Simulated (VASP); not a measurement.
Crystal: LiF.

```
CELL_PARAMETERS angstrom
0.00000 2.03353 2.03353
2.03353 0.00000 2.03353
2.03353 2.03353 0.00000
ATOMIC_POSITIONS crystal
Li 0.00000 0.00000 0.00000
F 0.50000 0.50000 0.50000
```

```yaml
Program: VASP 6.6.1
Task: relaxation of cell and atoms
Functional: LDA
Potentials_or_basis: VASP PAW LDA potentials, release 64 (Li_sv, F)
Cutoff: 750 eV
k_mesh: 10 × 10 × 10
Occupations: gaussian, width 0.02 eV
Spin: no spin polarisation
```

At the start: pressure -8.5 GPa; volume 8.41 Å³/atom.

Where does the relaxation end?

Over 4 steps the energy falls by 28.4 meV/atom and the volume is 7.44 Å³/atom (-11.5 %); space group Fm-3m (No. 225, to 0.1 Å) before and after.

Step by step:
```tsv
step	energy change (eV)	largest force (eV/Å)	pressure (GPa)	volume (Å³)
1	0.0000	0.0000	-8.53	16.82
2	-0.0441	0.0000	-4.51	15.75
3	-0.0567	0.0000	-0.51	14.98
4	-0.0569	0.0000	0.03	14.88
```

Final structure:
```
CELL_PARAMETERS angstrom
0.00000 1.95238 1.95238
1.95238 0.00000 1.95238
1.95238 1.95238 0.00000
ATOMIC_POSITIONS crystal
Li 0.00000 0.00000 0.00000
F 0.50000 0.50000 0.50000
```

Run time: the LDA cell relaxation behind this (2 atoms in its input) needed 57 s of wall time on one MPI rank of Intel Xeon (Emerald Rapids). Command: `mpirun -np 1 vasp_std > vasp.out`. The host was shared, so the time is rough.
